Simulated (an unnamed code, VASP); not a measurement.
## Two plane-wave programs on TiGe8Mo3

INCAR

```
SYSTEM = TiGe8Mo3
PREC = Accurate ; ENCUT = 600
EDIFF = 1E-6 ; ISMEAR = 0
SIGMA = 0.1 ; LREAL = .FALSE.
LASPH = .TRUE. ; NELM = 80
ALGO = Normal ; ISIF = 3
LWAVE = .FALSE. ; LCHARG = .FALSE.
GGA = PE ; IBRION = 2
NSW = 100 ; EDIFFG = -0.01
KPAR = 4
```

KPOINTS

```
Automatic mesh
0
G
  12 6 6
  0 0 0
```

Contents of POSCAR:

```
TiGe8Mo3
1.0
    3.3352611000      0.0000000000      0.0000000000
    0.0000000000      6.6962063000      0.0000000000
    0.0000000000      0.0000000000      8.3674214000
Ti Ge Mo
1 8 3
Direct
    0.5000000000      0.5000000000      0.5000000000
    0.0000000000      0.7523300000      0.6624870000
    0.5000000000      0.0000000000      0.1622920000
    0.0000000000      0.2476700000      0.6624870000
    0.5000000000      0.5000000000      0.1603270000
    0.0000000000      0.7523300000      0.3375130000
    0.5000000000      0.0000000000      0.8377080000
    0.0000000000      0.2476700000      0.3375130000
    0.5000000000      0.5000000000      0.8396730000
    0.0000000000      0.7523550000      0.0000000000
    0.5000000000      0.0000000000      0.5000000000
    0.0000000000      0.2476450000      0.0000000000
```

Input for the unnamed code:

```yaml
crystal:
  lattice:
    - [3.3352611, 0.0, 0.0]
    - [0.0, 6.6962063, 0.0]
    - [0.0, 0.0, 8.3674214]
  atoms:
    - { symbol: Ti, position: [0.5, 0.5, 0.5] }
    - { symbol: Ge, position: [0.0, 0.75233, 0.662487] }
    - { symbol: Ge, position: [0.5, 0.0, 0.162292] }
    - { symbol: Ge, position: [0.0, 0.24767, 0.662487] }
    - { symbol: Ge, position: [0.5, 0.5, 0.160327] }
    - { symbol: Ge, position: [0.0, 0.75233, 0.337513] }
    - { symbol: Ge, position: [0.5, 0.0, 0.837708] }
    - { symbol: Ge, position: [0.0, 0.24767, 0.337513] }
    - { symbol: Ge, position: [0.5, 0.5, 0.839673] }
    - { symbol: Mo, position: [0.0, 0.752355, 0.0] }
    - { symbol: Mo, position: [0.5, 0.0, 0.5] }
    - { symbol: Mo, position: [0.0, 0.247645, 0.0] }
basis:
  ecutwfc: 420
kpoints:
  mp_grid: { grid: [12, 6, 6] }
hamiltonian:
  xc: pbe
scf:
  occupations: { method: gaussian, width: 0.1 }
output:
  forces: true
  stress: true
  eigenvalues: true
  write_density: true
  write_potential: true
  elf: true
  volumetric_format: npy
relax:
  adjacent_minimum: "off"
  f_tol: 0.01
  max_steps: 80
  cell: { stress_tol: 0.05 }
```

Alike in both runs: task relaxation of cell and atoms; functional PBE; k mesh 12 × 6 × 6; occupations gaussian, width 0.1 eV; no spin polarisation.

```csv
,VASP,unnamed code
version,VASP 6.6.1,unnamed code
potentials or method,"VASP PAW PBE potentials, release 64 (Ti_sv, Ge_d, Mo_sv)","scalar-relativistic, plane waves, PAW"
plane-wave cutoff (eV),600,420
valence electrons in the cell,166,166
```

|  | VASP | unnamed code | unnamed code less VASP |
| --- | --- | --- | --- |
| gap on the k mesh at the Fermi level, each at its own relaxed structure (eV) | none | none | - |
| relaxed volume (Å³/atom) | 15.60 | 15.57 | -0.023 |
| relaxed length of the cell vector where the two differ most in proportion (Å) | 6.700 | 6.696 | -0.0035 |

A gap of «none» marks a metal or a gap that the smearing closes.

Cost of the runs:

- unnamed code: 92 s of wall time on 4 threads of an Arm Neoverse V1, started by `dft run input.yaml --threads 4 --pin off --max-ram 8192MiB --backend cpu --events-out ev --progress --plain --runs-dir out`.

Each time is that of a single run on a host shared with other jobs, which can slow it. The unnamed code's time covers its whole relaxation, of 2 steps. The unnamed code was a development build. These times show the scale of the cost.
